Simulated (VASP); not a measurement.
# CdS (Imm2) in VASP: single point with PBEsol

Aim: the single point of CdS with PBEsol.

Everything below comes from runs of VASP 6.6.1. Logs are shortened: lines on timing, memory, paths and dates and some standing lists are left out, and cuts for length are marked.

**1. The cell of the first run**

The structure is orthorhombic, space group Imm2 (No. 44). Conventional cell: a = 4.081 Å, b = 4.156 Å, c = 5.878 Å, α = 90.00°, β = 90.00°, γ = 90.00°. Cd (site symmetry mm2) has 4 S at 2.53 Å within 3.3 Å. Within 3.3 Å of S (site symmetry mm2) lie 4 Cd at 2.53 Å.

**2. Single point, PBEsol**

The input, INCAR:

```
SYSTEM = CdS
PREC = Accurate ; ENCUT = 400
EDIFF = 1E-6 ; ISMEAR = -1
SIGMA = 0.05 ; LREAL = .FALSE.
LASPH = .TRUE. ; NELM = 120
ALGO = Normal ; ISIF = 2
LWAVE = .FALSE. ; LCHARG = .TRUE.
GGA = PS ; LELF = .TRUE.
LVHAR = .TRUE. ; NBANDS = 26
GGA_COMPAT = .FALSE.
```

The input, KPOINTS:

```
regular mesh
0
G
  6 4 6
  0 0 0
```

The input, POSCAR:

```
CdS
1.0
    2.9390050000     -2.9390050000      0.0000000000
    0.0000000000      0.0000000000      5.8780100000
   -2.8856898246     -2.8856898246      0.0000000000
Cd S
2 2
Direct
    0.0000000000      0.9980330000      0.0000000000
    0.5000000000      0.4980330000      0.5000000000
    0.0000000000      0.2519670000      0.5000000000
    0.5000000000      0.7519670000      0.0000000000
```

Potentials or basis: VASP PAW PBE potentials, release 64 (Cd, S).

On the command line:

```sh
> cat potpaw_PBE.64/Cd/POTCAR potpaw_PBE.64/S/POTCAR > POTCAR
> mpirun -np 1 vasp_std > vasp.out
```

OUTCAR:

```text
SYSTEM = CdS
   PREC = Accurate
   ENCUT = 400
   EDIFF = 1E-6
   ISMEAR = -1
   LREAL = .FALSE.
   LASPH = .TRUE.
   NELM = 120
   ISIF = 2
   GGA = PS

 ion  position               nearest neighbor table
   1  0.000  0.998  0.000-   3 2.53   3 2.53   4 2.53   4 2.53
   2  0.500  0.498  0.500-   4 2.53   4 2.53   3 2.53   3 2.53
   3  0.000  0.252  0.500-   1 2.53   1 2.53   2 2.53   2 2.53
   4  0.500  0.752  0.000-   2 2.53   2 2.53   1 2.53   1 2.53

  LATTYP: Found a simple orthorhombic cell.
 ALAT       =     4.0809816868
 B/A-ratio  =     1.0184757124
 C/A-ratio  =     1.4403421655

  Lattice vectors:

 A1 = (  -2.8856898246,  -2.8856898246,   0.0000000000)
 A2 = (   2.9390050000,  -2.9390050000,   0.0000000000)
 A3 = (   0.0000000000,   0.0000000000,   5.8780100000)

Analysis of symmetry for initial positions (statically):
=====================================================================
 Subroutine PRICEL returns following result:

  LATTYP: Found a body centered orthorhombic cell.
 ALAT       =     4.0809816868
 B/A-ratio  =     1.0184757124
 C/A-ratio  =     1.4403421655

  Lattice vectors:

 A1 = (  -0.0266575877,   2.9123474123,  -2.9390050000)
 A2 = (   0.0266575877,  -2.9123474123,  -2.9390050000)
 A3 = (  -2.9123474123,   0.0266575877,   2.9390050000)

   2 primitive cells build up your supercell.

 Routine SETGRP: Setting up the symmetry group for a
 simple orthorhombic supercell.

 Subroutine GETGRP returns: Found  4 space group operations
 (whereof  4 operations were pure point group operations)
 out of a pool of  8 trial point group operations.

The static configuration has the point symmetry C_2v.

Analysis of symmetry for dynamics (positions and initial velocities):
=====================================================================
 Subroutine PRICEL returns following result:

  LATTYP: Found a body centered orthorhombic cell.
 ALAT       =     4.0809816868
 B/A-ratio  =     1.0184757124
 C/A-ratio  =     1.4403421655

  Lattice vectors:

 A1 = (  -0.0266575877,   2.9123474123,  -2.9390050000)
 A2 = (   0.0266575877,  -2.9123474123,  -2.9390050000)
 A3 = (  -2.9123474123,   0.0266575877,   2.9390050000)

   2 primitive cells build up your supercell.

 Routine SETGRP: Setting up the symmetry group for a
 simple orthorhombic supercell.

 Subroutine GETGRP returns: Found  4 space group operations
 (whereof  4 operations were pure point group operations)
 out of a pool of  8 trial point group operations.

The dynamic configuration has the point symmetry C_2v.

 Subroutine INISYM returns: Found  4 space group operations
 (whereof  4 operations are pure point group operations),
 and found     2 'primitive' translations

----------------------------------------------------------------------------------------

                                     Primitive cell

  volume of cell :      49.8517

  direct lattice vectors                    reciprocal lattice vectors
    -0.026657588  2.912347412 -2.939005000    -0.170125604  0.170125604 -0.170125604
     0.026657588 -2.912347412 -2.939005000    -0.173268795 -0.173268795 -0.170125604
    -2.912347412  0.026657588  2.939005000    -0.343394399 -0.003143192  0.000000000

  length of vectors
     4.137659781  4.137659781  4.137659781     0.294666189  0.298306674  0.343408784

  position of ions in fractional coordinates (direct lattice)
     0.001967000  0.001967000  0.000000000
     0.748033000  0.248033000  0.500000000

  ion indices of the primitive-cell ions
   primitive index   ion index
                 1           1
                 2           4

----------------------------------------------------------------------------------------

 KPOINTS: regular mesh

Automatic generation of k-mesh.
 Grid dimensions read from file:
 generate k-points for:    6    4    6

 Generating k-lattice:

  Cartesian coordinates                     Fractional coordinates (reciprocal lattice)
     0.028354267 -0.028354267  0.000000000     0.166666667  0.000000000  0.000000000
     0.000000000  0.000000000  0.042531401     0.000000000  0.250000000  0.000000000
    -0.028878133 -0.028878133  0.000000000     0.000000000  0.000000000  0.166666667

  Length of vectors
     0.040098989  0.042531401  0.040839847

  Shift w.r.t. Gamma in fractional coordinates (k-lattice)
     0.000000000  0.000000000  0.000000000

 Subroutine IBZKPT returns following result:
 ===========================================

 Found     48 irreducible k-points:

 Following reciprocal coordinates:
            Coordinates               Weight
  0.000000  0.000000  0.000000      1.000000
  0.166667  0.000000  0.000000      2.000000
  0.333333  0.000000  0.000000      2.000000
  0.500000  0.000000  0.000000      1.000000
  0.000000  0.250000  0.000000      2.000000
  0.166667  0.250000  0.000000      4.000000
[... 16 lines left out ...]
  0.333333  0.500000  0.166667      4.000000
  0.500000  0.500000  0.166667      2.000000
 [... further k-points ...]
   k-points           NKPTS =     48   k-points in BZ     NKDIM =     48   number of bands    NBANDS=     26
   number of dos      NEDOS =    301   number of ions     NIONS =      4
   total plane-waves  NPLWV =  31360
   dimension x,y,z NGX =    28 NGY =   40 NGZ =   28
   dimension x,y,z NGXF=    56 NGYF=   80 NGZF=   56
   ions per type =               2   2
   NGX,Y,Z   is equivalent  to a cutoff of  11.20, 11.31, 11.41 a.u.
   NGXF,Y,Z  is equivalent  to a cutoff of  22.40, 22.63, 22.81 a.u.
 SYSTEM =  CdS
   PREC   = accura    normal or accurate (medium, high low for compatibility)
   ISTART =      0    job   : 0-new  1-cont  2-samecut
   ICHARG =      2    charge: 1-file 2-atom 10-const
   ISPIN  =      1    spin polarized calculation?
   LNONCOLLINEAR =      F non collinear calculations
   LSORBIT =      F    spin-orbit coupling
   LASPH  =      T    aspherical Exc in radial PAW
   ENCUT  =  400.0 eV  29.40 Ry    5.42 a.u.   6.78  9.59  6.66*2*pi/ulx,y,z
   NELM   =    120;   NELMIN=  2; NELMDL= -5     # of ELM steps
   EDIFF  = 0.1E-05   stopping-criterion for ELM
   LREAL  =      F    real-space projection
   EDIFFG = 0.1E-04   stopping-criterion for IOM
   NSW    =      0    number of steps for IOM
   IBRION =     -1    ionic relax: 0-MD 1-quasi-New 2-CG
   NFREE  =      0    steps in history (QN), initial steepest desc. (CG)
   ISIF   =      2    stress and relaxation
   ISYM   =      2    0-nonsym 1-usesym 2-fastsym
   POTIM  = 0.5000    time-step for ionic-motion
   TEBEG  =    0.0;   TEEND  =   0.0 temperature during run
   PSTRESS=    0.0 pullay stress
   NELECT =      36.0000    total number of electrons
   NUPDOWN=      -1.0000    fix difference up-down
   EMIN   =  10.00;   EMAX   =-10.00  energy-range for DOS
   EFERMI =   0.00;   METHOD = LEGACY
   ISMEAR =    -1;   SIGMA  =   0.05  broadening in eV -4-tet -1-fermi 0-gaus
   EFERMI_NEDOS =   21; number of points for ismear=-14 and -15
   IALGO  =     38    algorithm
   IMIX   =      4    mixing-type and parameters
     AMIX     =   0.40;   BMIX     =  1.00
     AMIX_MAG =   1.60;   BMIX_MAG =  1.00
  volume/ion in A,a.u.               =      24.93       168.21
  Fermi-wavevector in a.u.,A,eV,Ry     =   1.165750  2.202949 18.489963  1.358974
  Thomas-Fermi vector in A             =   2.302272
   LORBIT       =      0    0 simple, 1 ext, 2 COOP (PROOUT), +10 PAW based schemes
   GGA     = PS    functional components
   LHFCALC =     F    Hartree Fock is set to
   AEXX    =    0.0000 exact exchange contribution
   IVDW    =     0    specifies the selected vdW correction
   LEPSILON=     F    determine dielectric tensor
   LRPA    =     F    only Hartree local field effects (RPA)
 non-spin polarized calculation
  energy-cutoff  :      400.00
  volume of cell :       99.70
 maximum number of plane-waves:      1840
 NGX is ok and might be reduce to    28

 number of electron      35.9999986 magnetization

 Free energy of the ion-electron system (eV)
  ---------------------------------------------------
  ext. energy  EPLUGINS =         0.00000000
  ---------------------------------------------------
  free energy    TOTEN  =       -13.61943804 eV

  energy without entropy =      -13.61943636  energy(sigma->0) =      -13.61943720

 E-fermi :   1.7101     XC(G=0):  -9.3563

 val. band max:        1.2175098214   @ k =   0.0000   0.0000   0.0000
 cond. band min:       2.1654275060   @ k =   0.0000   0.0000   0.0000
 fundamental gap:      0.9479176846
 Fermi energy:         1.7100512859

 k-point     1 :       0.0000    0.0000    0.0000
  band No.  band energies     occupation
      1     -11.1827      2.00000
      2     -10.6177      2.00000
      3      -6.5419      2.00000
      4      -6.5415      2.00000
      5      -6.5289      2.00000
      6      -6.3247      2.00000
[... 18 lines left out ...]
     25      10.1677      0.00000
     26      11.8455      0.00000

 k-point     2 :       0.1667    0.0000    0.0000
  band No.  band energies     occupation
      1     -11.1094      2.00000
      2     -10.6214      2.00000
      3      -6.5074      2.00000
      4      -6.5054      2.00000
      5      -6.4855      2.00000
      6      -6.3243      2.00000
[... 18 lines left out ...]
     25       9.7895      0.00000
     26      10.8397      0.00000

 k-point     3 :       0.3333    0.0000    0.0000
  band No.  band energies     occupation
      1     -10.9340      2.00000
      2     -10.6543      2.00000
      3      -6.4491      2.00000
      4      -6.4358      2.00000
      5      -6.3557      2.00000
      6      -6.2841      2.00000
[... 572 lines left out ...]
 k-point    23 :       0.3333    0.5000    0.1667
  band No.  band energies     occupation
      1     -10.7539      2.00000
      2     -10.7539      2.00000
      3      -6.3946      2.00000
      4      -6.3946      2.00000
      5      -6.3831      2.00000
      6      -6.3831      2.00000
[... 18 lines left out ...]
     25       8.5858      0.00000
     26       8.5858      0.00000

 k-point    24 :       0.5000    0.5000    0.1667
  band No.  band energies     occupation
      1     -10.7187      2.00000
      2     -10.7187      2.00000
      3      -6.3958      2.00000
      4      -6.3958      2.00000
      5      -6.3744      2.00000
      6      -6.3744      2.00000
[... 18 lines left out ...]
     25       8.8814      0.00000
     26       8.8814      0.00000

 [... further k-points ...]

------------------------ aborting loop because EDIFF is reached ----------------------------------------

  FORCE on cell =-STRESS in cart. coord.  units (eV):
  Direction    XX          YY          ZZ          XY          YZ          ZX
  --------------------------------------------------------------------------------------
  -------------------------------------------------------------------------------------
  Total       -0.3145185     -0.3145185     -0.4389296      0.3058342      0.0000000      0.0000000
  in kB       -5.0541312     -5.0541312     -7.0533462      4.9145792      0.0000000      0.0000000
  external PRESSURE =      -5.7205362 kB  Pullay stress =       0.0000000 kB

 VOLUME and BASIS-vectors are now :
 -----------------------------------------------------------------------------
  energy-cutoff  :      400.00
  volume of cell :       99.70
      direct lattice vectors                 reciprocal lattice vectors
     2.939005000 -2.939005000  0.000000000     0.170125604 -0.170125604  0.000000000
     0.000000000  0.000000000  5.878010000     0.000000000  0.000000000  0.170125604
    -2.885689825 -2.885689825  0.000000000    -0.173268795 -0.173268795  0.000000000

 POSITION                                       TOTAL-FORCE (eV/Angst)
 -----------------------------------------------------------------------------------
      0.00000      0.00000      5.86645         0.000000     -0.000000     -0.002196
      0.02666     -2.91235      2.92744        -0.000000      0.000000     -0.002196
     -1.44284     -1.44284      1.48106        -0.000000      0.000000      0.002196
      1.46950     -1.46950      4.42007         0.000000     -0.000000      0.002196
 -----------------------------------------------------------------------------------
    total drift:                                0.000003      0.000003      0.000047

  FREE ENERGIE OF THE ION-ELECTRON SYSTEM (eV)
  ---------------------------------------------------
  free  energy   TOTEN  =       -13.6194380443 eV

  energy  without entropy=      -13.6194363613  energy(sigma->0) =      -13.61943720
```

Run time: 47 s. Hardware: 1 thread of Intel Xeon (Emerald Rapids), shared host; peak memory 0.22 GiB.

What came out:

| Property | Result |
| --- | --- |
| Free energy | -13.6194 eV |
| Pressure | -0.6 GPa |
| Band gap on the k mesh | 0.95 eV |

Forces on the atoms (eV/Å):
```
Cd   0.000  0.000 -0.002
Cd   0.000  0.000 -0.002
S    0.000  0.000  0.002
S    0.000  0.000  0.002
```

Stress tensor (GPa, compression positive):
```
-0.51  0.49  0.00
 0.49 -0.51  0.00
 0.00  0.00 -0.71
```

Caveat: the PAW data sets were made with another functional, which shifts forces and pressure a little.
